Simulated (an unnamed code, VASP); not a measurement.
# One calculation of GaN, two programs

```
Ga N
1.0
     0.00000    2.24912    2.24912
     2.24912    0.00000    2.24912
     2.24912    2.24912    0.00000
Ga N
1 1
Direct
  0.00000 0.00000 0.00000
  0.75000 0.75000 0.75000
```

Alike in both runs: task single point; functional HSE06; k mesh 6 × 6 × 6; no spin polarisation.

|  | VASP | unnamed code |
| --- | --- | --- |
| version | VASP 6.6.1 | unnamed code |
| potentials or method | VASP PAW PBE potentials, release 64 (Ga_d, N) | scalar-relativistic, plane waves, PAW |
| plane-wave cutoff (eV) | 520 | 420 |
| occupations | gaussian, width 0.01 eV | fixed |
| valence electrons in the cell | 18 | 18 |

The unnamed code gave:

* gap on the k mesh at the Fermi level (eV): 3.00
* least direct gap on the mesh (eV): 3.00

Q: Estimate VASP's values.

A: gap on the k mesh at the Fermi level (eV): 3.02; least direct gap on the mesh (eV): 3.02.

Cost of the runs:

|  | VASP | unnamed code |
| --- | --- | --- |
| wall time | not given | 36 s |
| run on | 1 core | 2 threads |
| processor | virtual AMD Turin | Intel Xeon at 2.7 GHz |
| launch command | `mpirun -np 1 vasp_std > vasp.out` | `dft run input.yaml --threads 2 --pin off --max-ram 5120MiB --backend cpu --events-out ev --progress --plain --runs-dir out` |

Each run was timed once on a host shared with other jobs, which can slow it. A time includes anything else that the run computed. The unnamed code was a development build. These times show the scale of the cost.
